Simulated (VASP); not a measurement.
Here is a VASP 6.6.1 calculation.

The input INCAR:

```
SYSTEM = IrPt3
PREC = Accurate ; ENCUT = 500
EDIFF = 1E-7 ; ISMEAR = 0
SIGMA = 0.1 ; LREAL = .False.
LASPH = .True. ; NELM = 120
ALGO = Normal ; ISIF = 3
LWAVE = .False. ; LCHARG = .False.
IBRION = 2 ; NSW = 60
EDIFFG = -0.03 ; GGA_COMPAT = .False.
NELMIN = 4
```

The input KPOINTS:

```
regular mesh
0
Gamma
  7 7 7
  0 0 0
```

File POSCAR:

```
IrPt3
1.0
    0.0000000000      3.1350000000      3.1350000000
    3.1350000000      0.0000000000      3.1350000000
    3.1350000000      3.1350000000      0.0000000000
Ir Pt
1 3
Direct
    0.0000000000      0.0000000000      0.0000000000
    0.5000000000      0.5000000000      0.5000000000
    0.2500000000      0.2500000000      0.2500000000
    0.7500000000      0.7500000000      0.7500000000
```

Potentials or basis: VASP PAW LDA potentials, release 64 (Ir, Pt).

Run with:

```sh
$ cat potpaw_LDA.64/Ir/POTCAR potpaw_LDA.64/Pt/POTCAR > POTCAR
$ mpirun -np 1 vasp_std > vasp.out
```

(1) Predict the space group after relaxing (to 0.1 Å).

(2) Predict the relaxed volume.

Answers

(1) Fm-3m (No. 225).

(2) 14.83 Å³/atom.

Run time: the LDA cell relaxation behind this (4 atoms in its input) took 56 s of wall time on one MPI rank of Intel Xeon Platinum 8488C (Sapphire Rapids). The host was shared, so the time is rough.
